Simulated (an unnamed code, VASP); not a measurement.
**Two plane-wave programs on YTe**

```
CELL_PARAMETERS angstrom
0.00000 3.04000 3.04000
3.04000 0.00000 3.04000
3.04000 3.04000 0.00000
ATOMIC_POSITIONS crystal
Y 0.50000 0.50000 0.50000
Te 0.00000 0.00000 0.00000
```

Alike in both runs: task electric field gradients; functional PBEsol; k mesh 12 × 12 × 12; occupations fermi-dirac, width 0.05 eV; no spin polarisation.

```csv
,VASP,unnamed code
version,VASP 6.6.1,unnamed code
potentials or method,"VASP PAW PBE potentials, release 64 (Y_sv, Te)","PAW with the unnamed code's default frozen-core files, scalar-relativistic"
plane-wave cutoff (eV),520,420
valence electrons in the cell,17,27
```

```tsv
	VASP	unnamed code	unnamed code less VASP
pressure (GPa)	0.0	0.0	-0.05
```

VASP's potentials were made for PBE, not for PBEsol. VASP's potentials hold 17 valence electrons a cell and the unnamed code's 27, so a difference there can come from the potentials and not from the codes.

Spin-orbit coupling is off throughout.

Run times:

- unnamed code: 12 s of wall time on 1 thread of an Arm Neoverse V1, started by `dft run input.yaml --threads 1 --pin off --max-ram 2048MiB --backend cpu --events-out ev --progress --plain --runs-dir out`.

Each time is that of a single run on a host shared with other jobs, which can slow it. A time includes anything else that the run computed. The unnamed code was a development build.
